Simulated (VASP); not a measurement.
A run of VASP 6.6.1 is set up as follows.

INCAR

```
ALGO = Normal ; EDIFF = 1E-6
ENCUT = 520 ; GGA = PS
ISIF = 2 ; ISMEAR = 0
LASPH = True ; LCHARG = False
LREAL = False ; LWAVE = False
NBANDS = 16 ; NELM = 80
PREC = Accurate ; SIGMA = 0.15
```

KPOINTS

```
k-points
0
Gamma
  16 16 16
```

File POSCAR:

```
MnS
1.0
    0.0000000000      2.4823828122      2.4823828122
    2.4823828122      0.0000000000      2.4823828122
    2.4823828122      2.4823828122      0.0000000000
Mn S
1 1
Direct
    0.0000000000      0.0000000000      0.0000000000
    0.7500000000      0.7500000000      0.7500000000
```

Potentials or basis: VASP PAW PBE potentials, release 64 (Mn_pv, S).

The run is started by

```sh
$ cat potpaw_PBE.64/Mn_pv/POTCAR potpaw_PBE.64/S/POTCAR > POTCAR
$ mpirun -np 1 vasp_std > vasp.out
```

Task: Predict the band gap on the k mesh.

Result: Zero (an odd number of electrons rules out a gap without spin polarisation).

Task: What does it give for the pressure?

Result: -4.4 GPa.

Caveat: the cell stands under tension; the PAW data sets were made with another functional, which shifts forces and pressure a little; an odd number of electrons without spin polarisation forces a metal; a magnetic or distorted state may lie lower; the run has no spin polarisation; semilocal functionals often make such compounds metallic where correlation or magnetic order opens a gap, which also shifts bond lengths. Spin polarisation is off, so any magnetic state and its effect on volume and gap are missing.

Cost: the PBEsol single point behind this (2 atoms in its input) took 95 s on one MPI rank of Intel Xeon 8259CL. The host was shared, so the time is rough.
